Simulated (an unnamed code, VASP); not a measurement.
**One calculation of AlNi5, two programs**

```
Al Ni
1.0
     2.57304    0.00002   -0.00008
    -0.00001    4.44600   -0.00633
    -0.00045   -0.01662   11.97349
Al Ni
2 10
Direct
  0.99999 0.00003 0.00000
  0.49994 0.50003 0.00000
  0.49999 0.16649 0.66598
  0.00001 0.66649 0.66598
  0.99999 0.33281 0.83571
  0.50003 0.83281 0.83571
  0.50000 0.16726 0.16429
  0.99997 0.66726 0.16429
  0.00003 0.33346 0.33402
  0.50002 0.83346 0.33402
  0.00002 0.99995 0.50000
  0.50002 0.49995 0.50000
```

Change from the starting cell: cell x2, atoms moved at random (sigma 0.05 Å) and cell strained at random (1.5 %), then relaxed without symmetry.

Alike in both runs: functional PBE; k mesh 8 × 6 × 2; occupations gaussian, width 0.2 eV; collinear spin.

The unnamed code relaxed the structure, and its values are those at the end. VASP's run is a single point on that final structure, the one shown.

|  | VASP | unnamed code |
| --- | --- | --- |
| version | VASP 6.6.1 | unnamed code |
| potentials or method | VASP PAW PBE potentials, release 64 (Al, Ni) | scalar-relativistic, plane waves, PAW |
| plane-wave cutoff (eV) | 520 | 420 |
| valence electrons in the cell | 106 | 186 |

The unnamed code gave:

- gap on the k mesh at the Fermi level (eV): none
- pressure (GPa): 0.0
- rms of the force components (eV/Å): 0.001
- net moment per atom (μB): 0.36
- size of the moment on the site where the two differ most (μB): 0.70

Estimate VASP's values.

gap on the k mesh at the Fermi level (eV): none; pressure (GPa): 0.1; rms of the force components (eV/Å): 0.004; net moment per atom (μB): 0.35; size of the moment on the site where the two differ most (μB): 0.66.

Site moments also hang on the region over which each program counts them. A gap of «none» marks a metal or a gap that the smearing closes. The functional is the same, so the differences come from potentials, cutoffs and numerics. VASP's potentials hold 106 valence electrons a cell and the unnamed code's 186, so a difference there can come from the potentials and not from the codes.

Time and hardware:

|  | unnamed code | VASP |
| --- | --- | --- |
| wall time | 8.3 min | not given |
| run on | 4 threads | 4 cores (one MPI rank each) |
| processor | Arm Neoverse V2 | Intel Xeon Platinum 8488C (Sapphire Rapids) |
| launch command | `dft run input.yaml --threads 4 --pin off --max-ram 8192MiB --backend cpu --events-out ev --progress --plain --runs-dir out` | `mpirun -np 4 vasp_std > vasp.out` |

Each run was timed once on a shared host, so it is rough. The unnamed code's time covers its whole relaxation, of 5 steps. The unnamed code was a development build. These times show the scale of the cost.
